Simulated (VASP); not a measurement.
# Rb2TiNiC6N6 (Fm-3m) in VASP: further runs

The runs below take Rb2TiNiC6N6 through single point, with PBE.

All numbers are computed with VASP 6.6.1; they aren't measurements. Logs are shortened: lines on timing, memory, paths and dates and some standing lists are left out, and cuts for length are marked.

### Step 1. The cell of the first run

Symmetry: Fm-3m, No. 225, cubic system. Conventional cell: a = 10.231 Å, b = 10.231 Å, c = 10.231 Å, α = 90.00°, β = 90.00°, γ = 90.00°. Rb (site symmetry -43m) has 12 N at 3.66 Å and 12 C at 3.67 Å and 4 Ti at 4.43 Å and 4 Ni at 4.43 Å within 4.8 Å. Within 2.6 Å of Ti (site symmetry m-3m) lie 6 C at 1.94 Å. Within 2.7 Å of Ni (site symmetry m-3m) lie 6 N at 2.01 Å. C (site symmetry 4mm) has 1 N at 1.17 Å within 1.6 Å. Within 1.6 Å of N (site symmetry 4mm) lie 1 C at 1.17 Å.

### Step 2. Single point, PBE, collinear spin, ferromagnetic start

File INCAR:

```
SYSTEM = Rb2TiNiC6N6
ALGO = Normal
EDIFF = 1E-6
ENCUT = 520
GGA = PE
ISIF = 2
ISMEAR = 0
ISPIN = 2
LASPH = .True.
LCHARG = .False.
LMAXMIX = 4
LORBIT = 11
LREAL = Auto
LWAVE = .False.
MAGMOM = 0 0 1 2 0 0 0 0 0 0 0 0 0 0 0 0
NBANDS = 65
NELM = 150
PREC = Accurate
SIGMA = 0.1
```

File KPOINTS:

```
k-points
0
Gamma
  4 4 4
  0 0 0
```

File POSCAR:

```
Rb2TiNiC6N6
1.0
    0.0000000000      5.1155000000      5.1155000000
    5.1155000000      0.0000000000      5.1155000000
    5.1155000000      5.1155000000      0.0000000000
Rb Ti Ni C N
2 1 1 6 6
Direct
    0.2500000000      0.2500000000      0.2500000000
    0.7500000000      0.7500000000      0.7500000000
    0.0000000000      0.0000000000      0.0000000000
    0.5000000000      0.5000000000      0.5000000000
    0.8105757000      0.1894243000      0.1894243000
    0.1894243000      0.8105757000      0.1894243000
    0.1894243000      0.1894243000      0.8105757000
    0.1894243000      0.8105757000      0.8105757000
    0.8105757000      0.1894243000      0.8105757000
    0.8105757000      0.8105757000      0.1894243000
    0.6962173800      0.3037826200      0.3037826200
    0.3037826200      0.6962173800      0.3037826200
    0.3037826200      0.3037826200      0.6962173800
    0.3037826200      0.6962173800      0.6962173800
    0.6962173800      0.3037826200      0.6962173800
    0.6962173800      0.6962173800      0.3037826200
```

Potentials or basis: VASP PAW PBE potentials, release 64 (Rb_sv, Ti_sv, Ni, C, N).

Run with:

```bash
$ cat potpaw_PBE.64/Rb_sv/POTCAR potpaw_PBE.64/Ti_sv/POTCAR potpaw_PBE.64/Ni/POTCAR potpaw_PBE.64/C/POTCAR potpaw_PBE.64/N/POTCAR > POTCAR
$ mpirun -np 1 vasp_std > vasp.out
```

OUTCAR:

```text
SYSTEM = Rb2TiNiC6N6
   EDIFF = 1E-6
   ENCUT = 520
   GGA = PE
   ISIF = 2
   ISMEAR = 0
   ISPIN = 2
   LASPH = .True.
   LORBIT = 11
   LREAL = Auto
   NELM = 150
   PREC = Accurate

 ion  position               nearest neighbor table
   1  0.250  0.250  0.250-  11 3.66  12 3.66  13 3.66  13 3.66  14 3.66  15 3.66  12 3.66  14 3.66
                            16 3.66  11 3.66  15 3.66  16 3.66   5 3.67   9 3.67  10 3.67   6 3.67
   2  0.750  0.750  0.750-  12 3.66  13 3.66  14 3.66  11 3.66  13 3.66  15 3.66  11 3.66  12 3.66
                            16 3.66  14 3.66  15 3.66  16 3.66   8 3.67   9 3.67  10 3.67   5 3.67
   3  0.000  0.000  0.000-   5 1.94   6 1.94   7 1.94   8 1.94   9 1.94  10 1.94
   4  0.500  0.500  0.500-  11 2.01  12 2.01  13 2.01  14 2.01  15 2.01  16 2.01   1 4.43   1 4.43
                             1 4.43   2 4.43   2 4.43   2 4.43   2 4.43   1 4.43
   5  0.811  0.189  0.189-  11 1.17   3 1.94   1 3.67   2 3.67   2 3.67   1 3.67
   6  0.189  0.811  0.189-  12 1.17   3 1.94   1 3.67   2 3.67   2 3.67   1 3.67
   7  0.189  0.189  0.811-  13 1.17   3 1.94   1 3.67   2 3.67   2 3.67   1 3.67
   8  0.189  0.811  0.811-  14 1.17   3 1.94   2 3.67   2 3.67   1 3.67   1 3.67
   9  0.811  0.189  0.811-  15 1.17   3 1.94   2 3.67   2 3.67   1 3.67   1 3.67
  10  0.811  0.811  0.189-  16 1.17   3 1.94   2 3.67   2 3.67   1 3.67   1 3.67
  11  0.696  0.304  0.304-   5 1.17   4 2.01   1 3.66   1 3.66   2 3.66   2 3.66
  12  0.304  0.696  0.304-   6 1.17   4 2.01   1 3.66   1 3.66   2 3.66   2 3.66
  13  0.304  0.304  0.696-   7 1.17   4 2.01   1 3.66   1 3.66   2 3.66   2 3.66
  14  0.304  0.696  0.696-   8 1.17   4 2.01   2 3.66   1 3.66   1 3.66   2 3.66
  15  0.696  0.304  0.696-   9 1.17   4 2.01   2 3.66   1 3.66   1 3.66   2 3.66
  16  0.696  0.696  0.304-  10 1.17   4 2.01   2 3.66   1 3.66   1 3.66   2 3.66

  LATTYP: Found a face centered cubic cell.
 ALAT       =    10.2310000000

  Lattice vectors:

 A1 = (   0.0000000000,   5.1155000000,   5.1155000000)
 A2 = (   5.1155000000,   0.0000000000,   5.1155000000)
 A3 = (   5.1155000000,   5.1155000000,   0.0000000000)

Analysis of symmetry for initial positions (statically):
=====================================================================
 Subroutine PRICEL returns:
 Original cell was already a primitive cell.

 Routine SETGRP: Setting up the symmetry group for a
 face centered cubic supercell.

 Subroutine GETGRP returns: Found 48 space group operations
 (whereof 48 operations were pure point group operations)
 out of a pool of 48 trial point group operations.

The static configuration has the point symmetry O_h .

Analysis of symmetry for dynamics (positions and initial velocities):
=====================================================================
 Subroutine PRICEL returns:
 Original cell was already a primitive cell.

 Routine SETGRP: Setting up the symmetry group for a
 face centered cubic supercell.

 Subroutine GETGRP returns: Found 48 space group operations
 (whereof 48 operations were pure point group operations)
 out of a pool of 48 trial point group operations.

The dynamic configuration has the point symmetry O_h .

Analysis of structural, dynamic, and magnetic symmetry:
=====================================================================
 Subroutine PRICEL returns:
 Original cell was already a primitive cell.

 Routine SETGRP: Setting up the symmetry group for a
 face centered cubic supercell.

 Subroutine GETGRP returns: Found 48 space group operations
 (whereof 48 operations were pure point group operations)
 out of a pool of 48 trial point group operations.

The overall configuration has the point symmetry O_h .

 Subroutine INISYM returns: Found 48 space group operations
 (whereof 48 operations are pure point group operations),
 and found     1 'primitive' translations

----------------------------------------------------------------------------------------

                                     Primitive cell

  volume of cell :     267.7283

  direct lattice vectors                    reciprocal lattice vectors
     0.000000000  5.115500000  5.115500000    -0.097742156  0.097742156  0.097742156
     5.115500000  0.000000000  5.115500000     0.097742156 -0.097742156  0.097742156
     5.115500000  5.115500000  0.000000000     0.097742156  0.097742156 -0.097742156

  length of vectors
[... 85 lines left out ...]
   ISTART =      0    job   : 0-new  1-cont  2-samecut
   ICHARG =      2    charge: 1-file 2-atom 10-const
   ISPIN  =      2    spin polarized calculation?
   LNONCOLLINEAR =      F non collinear calculations
   LSORBIT =      F    spin-orbit coupling
   LASPH  =      T    aspherical Exc in radial PAW
   ENCUT  =  520.0 eV  38.22 Ry    6.18 a.u.  13.45 13.45 13.45*2*pi/ulx,y,z
   NELM   =    150;   NELMIN=  2; NELMDL= -5     # of ELM steps
   EDIFF  = 0.1E-05   stopping-criterion for ELM
   LREAL  =      T    real-space projection
   EDIFFG = 0.1E-04   stopping-criterion for IOM
   NSW    =      0    number of steps for IOM
   IBRION =     -1    ionic relax: 0-MD 1-quasi-New 2-CG
   NFREE  =      0    steps in history (QN), initial steepest desc. (CG)
   ISIF   =      2    stress and relaxation
   ISYM   =      2    0-nonsym 1-usesym 2-fastsym
   POTIM  = 0.5000    time-step for ionic-motion
   TEBEG  =    0.0;   TEEND  =   0.0 temperature during run
   PSTRESS=    0.0 pullay stress
   NELECT =      94.0000    total number of electrons
   NUPDOWN=      -1.0000    fix difference up-down
   EMIN   =  10.00;   EMAX   =-10.00  energy-range for DOS
   EFERMI =   0.00;   METHOD = LEGACY
   ISMEAR =     0;   SIGMA  =   0.10  broadening in eV -4-tet -1-fermi 0-gaus
   EFERMI_NEDOS =   21; number of points for ismear=-14 and -15
   IALGO  =     38    algorithm
   IMIX   =      4    mixing-type and parameters
     AMIX     =   0.40;   BMIX     =  1.00
     AMIX_MAG =   1.60;   BMIX_MAG =  1.00
  volume/ion in A,a.u.               =      16.73       112.92
  Fermi-wavevector in a.u.,A,eV,Ry     =   1.154922  2.182486 18.148064  1.333845
  Thomas-Fermi vector in A             =   2.291555
   LORBIT       =     11    0 simple, 1 ext, 2 COOP (PROOUT), +10 PAW based schemes
   GGA     = PE    functional components
   LHFCALC =     F    Hartree Fock is set to
   AEXX    =    0.0000 exact exchange contribution
   IVDW    =     0    specifies the selected vdW correction
   LEPSILON=     F    determine dielectric tensor
   LRPA    =     F    only Hartree local field effects (RPA)
 spin polarized calculation
 Gauss-broadening in eV      SIGMA  =   0.10
  energy-cutoff  :      520.00
  volume of cell :      267.73
 maximum number of plane-waves:      7243
 NGX is ok and might be reduce to    54

 number of electron      93.9999994 magnetization       0.0009572

 number of electron      93.9999994 magnetization      -0.0001473

 Free energy of the ion-electron system (eV)
  ---------------------------------------------------
  ext. energy  EPLUGINS =         0.00000000
  ---------------------------------------------------
  free energy    TOTEN  =      -116.69252247 eV

  energy without entropy =     -116.48821386  energy(sigma->0) =     -116.59036817

 E-fermi :   2.3134     XC(G=0):  -8.4620

 val. band max:        2.3110658773   @ k =   0.5000   0.0000   0.0000
 cond. band min:       2.3138327339   @ k =   0.5000   0.2500   0.0000
 fundamental gap:      0.0027668565
 Fermi energy:         2.3134151063

 spin component 1

 k-point     1 :       0.0000    0.0000    0.0000
  band No.  band energies     occupation
      1     -53.7537      1.00000
      2     -30.2075      1.00000
      3     -30.2075      1.00000
      4     -30.2075      1.00000
      5     -25.4724      1.00000
      6     -25.4687      1.00000
[... 485 lines left out ...]
     58       6.6826      0.00000
     59       7.0131      0.00000
 Fermi energy:         2.3134151063

 spin component 2

 k-point     1 :       0.0000    0.0000    0.0000
  band No.  band energies     occupation
      1     -53.7537      1.00000
      2     -30.2076      1.00000
      3     -30.2076      1.00000
      4     -30.2076      1.00000
      5     -25.4724      1.00000
      6     -25.4687      1.00000
[... 485 lines left out ...]
     58       6.6826      0.00000
     59       7.0131      0.00000
 [bands above 59 left out]

------------------------ aborting loop because EDIFF is reached ----------------------------------------

  FORCE on cell =-STRESS in cart. coord.  units (eV):
  Direction    XX          YY          ZZ          XY          YZ          ZX
  --------------------------------------------------------------------------------------
  -------------------------------------------------------------------------------------
  Total       20.7575686     20.7575686     20.7575686      0.0000000      0.0000000      0.0000000
  in kB      124.2203653    124.2203653    124.2203653      0.0000000      0.0000000      0.0000000
  external PRESSURE =     124.2203653 kB  Pullay stress =       0.0000000 kB

 VOLUME and BASIS-vectors are now :
 -----------------------------------------------------------------------------
  energy-cutoff  :      520.00
  volume of cell :      267.73
      direct lattice vectors                 reciprocal lattice vectors
     0.000000000  5.115500000  5.115500000    -0.097742156  0.097742156  0.097742156
     5.115500000  0.000000000  5.115500000     0.097742156 -0.097742156  0.097742156
     5.115500000  5.115500000  0.000000000     0.097742156  0.097742156 -0.097742156

 POSITION                                       TOTAL-FORCE (eV/Angst)
 -----------------------------------------------------------------------------------
      2.55775      2.55775      2.55775        -0.000000     -0.000000      0.000000
      7.67325      7.67325      7.67325         0.000000      0.000000     -0.000000
      0.00000      0.00000      0.00000        -0.000000     -0.000000     -0.000000
      5.11550      5.11550      5.11550         0.000000     -0.000000     -0.000000
      1.93800      5.11550      5.11550         1.828094      0.000000      0.000000
      5.11550      1.93800      5.11550         0.000000      1.828094      0.000000
[... 8 lines left out ...]
      5.11550      7.12300      5.11550         0.000000     -1.408099      0.000000
      5.11550      5.11550      7.12300         0.000000      0.000000     -1.408099
 -----------------------------------------------------------------------------------
    total drift:                               -0.000000      0.000000      0.000000

  FREE ENERGIE OF THE ION-ELECTRON SYSTEM (eV)
  ---------------------------------------------------
  free  energy   TOTEN  =      -116.6925224671 eV

  energy  without entropy=     -116.4882138630  energy(sigma->0) =     -116.59036817

 total charge

# of ion       s       p       d       tot
------------------------------------------
    1        1.931   5.355   0.008   7.295
    2        1.931   5.355   0.008   7.295
    3        2.287   6.478   2.200  10.965
    4        0.370   0.569   8.264   9.204
    5        0.984   1.673   0.000   2.657
    6        0.984   1.673   0.000   2.657
[... 8 lines left out ...]
   15        1.314   2.573   0.000   3.887
   16        1.314   2.573   0.000   3.887
--------------------------------------------------
tot         20.307  43.237  10.481  74.025

 magnetization (x)

# of ion       s       p       d       tot
------------------------------------------
    1       -0.000  -0.000  -0.000  -0.000
    2       -0.000  -0.000  -0.000  -0.000
    3        0.000   0.000  -0.000  -0.000
    4       -0.000  -0.000   0.001   0.001
    5        0.000   0.000   0.000   0.000
    6        0.000   0.000   0.000   0.000
[... 8 lines left out ...]
   15        0.000   0.000   0.000   0.000
   16        0.000   0.000   0.000   0.000
--------------------------------------------------
tot          0.000   0.000   0.001   0.001
```

Wall time 30 min (1 thread of Oxide Virtual Turin-like, shared host); peak memory 0.6 GiB.

What came out:

| Item | Value |
| --- | --- |
| Free energy | -116.6925 eV |
| Pressure | 12.4 GPa |
| Largest force | 1.828 eV/Å |
| Band gap on the k mesh | zero (filled and empty bands overlap) |
| Net moment | 0.00 μB per cell |
| Valence electrons inside the program's atomic spheres | Rb 7.29; Ti 10.96; Ni 9.20; C 2.66; N 3.89 |

Forces on the atoms (eV/Å):
```
Rb   0.000  0.000  0.000
Rb   0.000  0.000  0.000
Ti   0.000  0.000  0.000
Ni   0.000  0.000  0.000
C    1.828  0.000  0.000
C    0.000  1.828  0.000
C    0.000  0.000  1.828
C   -1.828  0.000  0.000
C    0.000 -1.828  0.000
C    0.000  0.000 -1.828
N    1.408  0.000  0.000
N    0.000  1.408  0.000
N    0.000  0.000  1.408
N   -1.408  0.000  0.000
N    0.000 -1.408  0.000
N    0.000  0.000 -1.408
```

Caveat: the cell stands under pressure; the moments typed at the start vanished in this run; forces of over 1 eV/Å act on the atoms, so gaps and moduli don't describe the material at rest. With open d or f shells a metallic result of PBE can be an artefact of self-interaction; +U or a hybrid may open a gap.

### Step 3. Single point, PBE, collinear spin, ferromagnetic start

This run uses another cell than the first one, of 19.55 Å³/atom.

File INCAR:

```
ALGO     = Normal         # electronic algorithm
EDIFF    = 1E-6           # SCF threshold, eV
ENCUT    = 520            # plane-wave cutoff, eV
GGA      = PE             # functional
ISIF     = 2              # what is computed and relaxed
ISMEAR   = 0              # smearing method
ISPIN    = 2              # spin polarisation
LASPH    = T              # aspherical terms in the spheres
LCHARG   = F              # write CHGCAR
LMAXMIX  = 4              # l up to which the mixer works
LORBIT   = 11             # projections on sites
LREAL    = Auto         
LWAVE    = F              # write WAVECAR
MAGMOM   = 0 0 1 2 0 0 0 0 0 0 0 0 0 0 0 0 # initial moments
NBANDS   = 65             # bands
NELM     = 150            # most SCF steps
PREC     = Accurate       # precision mode
SIGMA    = 0.1            # smearing width, eV
```

File KPOINTS:

```
k-points
0
Gamma
  4 4 4
```

File POSCAR:

```
Rb2TiNiC6N6
1.0
    0.0000000000      5.3874413324      5.3874413324
    5.3874413324      0.0000000000      5.3874413324
    5.3874413324      5.3874413324      0.0000000000
Rb Ti Ni C N
2 1 1 6 6
Direct
    0.2500000000      0.2500000000      0.2500000000
    0.7500000000      0.7500000000      0.7500000000
    0.0000000000      0.0000000000      0.0000000000
    0.5000000000      0.5000000000      0.5000000000
    0.7979683317      0.2020316683      0.2020316683
    0.2020316683      0.7979683317      0.2020316683
    0.2020316683      0.2020316683      0.7979683317
    0.2020316683      0.7979683317      0.7979683317
    0.7979683317      0.2020316683      0.7979683317
    0.7979683317      0.7979683317      0.2020316683
    0.6887936469      0.3112063531      0.3112063531
    0.3112063531      0.6887936469      0.3112063531
    0.3112063531      0.3112063531      0.6887936469
    0.3112063531      0.6887936469      0.6887936469
    0.6887936469      0.3112063531      0.6887936469
    0.6887936469      0.6887936469      0.3112063531
```

Potentials or basis: VASP PAW PBE potentials, release 64 (Rb_sv, Ti_sv, Ni, C, N).

Run with:

```bash
$ cat potpaw_PBE.64/Rb_sv/POTCAR potpaw_PBE.64/Ti_sv/POTCAR potpaw_PBE.64/Ni/POTCAR potpaw_PBE.64/C/POTCAR potpaw_PBE.64/N/POTCAR > POTCAR
$ mpirun -np 1 vasp_std > vasp.out
```

It took 36 min on 1 thread of Oxide Virtual Turin-like, shared host; peak memory 0.77 GiB.

It converged, with:

```yaml
Free_energy: -120.2750 eV
Pressure: 0.5 GPa
Largest_force: 0.339 eV/Å
Band_gap_on_the_k_mesh: zero (filled and empty bands overlap)
Net_moment: 4.00 μB per cell
Site_moments: Rb +0.00; Ti +1.06; Ni +1.60; C -0.01; N +0.13 μB
Valence_electrons_inside_the_program's_atomic_spheres: Rb 7.29; Ti 10.27; Ni 9.05; C 2.58; N 3.88
```

Forces in eV/Å, atoms in the order of the input:
```
Rb   0.000  0.000  0.000
Rb   0.000  0.000  0.000
Ti   0.000  0.000  0.000
Ni   0.000  0.000  0.000
C   -0.339  0.000  0.000
C    0.000 -0.339  0.000
C    0.000  0.000 -0.339
C    0.339  0.000  0.000
C    0.000  0.339  0.000
C    0.000  0.000  0.339
N    0.327  0.000  0.000
N    0.000  0.327  0.000
N    0.000  0.000  0.327
N   -0.327  0.000  0.000
N    0.000 -0.327  0.000
N    0.000  0.000 -0.327
```

Levels at points of the mesh, in eV from the Fermi level:
Spin up:
| k point | band 47 | band 48 | band 49 | band 50 | band 51 | band 52 | band 53 | band 54 |
| --- | --- | --- | --- | --- | --- | --- | --- | --- |
| (0.00, 0.00, 0.00) | -1.90 | -0.15 | -0.15 | -0.15 | 2.25 | 2.83 | 2.83 | 2.83 |
| (0.50, 0.00, 0.00) | -1.77 | -0.12 | -0.05 | -0.05 | 2.62 | 2.99 | 2.99 | 3.33 |
| (0.50, 0.50, 0.00) | -1.89 | -0.13 | 0.14 | 0.14 | 2.65 | 3.13 | 3.13 | 3.42 |
Spin down:
```
           k point  band 41  band 42  band 43  band 44  band 45  band 46  band 47  band 48  band 49  band 50
(0.00, 0.00, 0.00)    -4.08    -4.08    -2.44    -2.44    -2.44     0.43     0.43     0.69     0.69     0.69
(0.50, 0.00, 0.00)    -3.91    -3.91    -2.26    -2.26    -2.26     0.49     0.49     0.69     0.79     0.79
(0.50, 0.50, 0.00)    -3.80    -3.56    -2.45    -2.20    -2.20     0.44     0.44     0.72     1.04     1.04
```

Caveat: a cell with one magnetic atom can't hold antiferromagnetic order, which such compounds often take.

The gap in the log of VASP goes by the Fermi energy; the results here count the filled bands.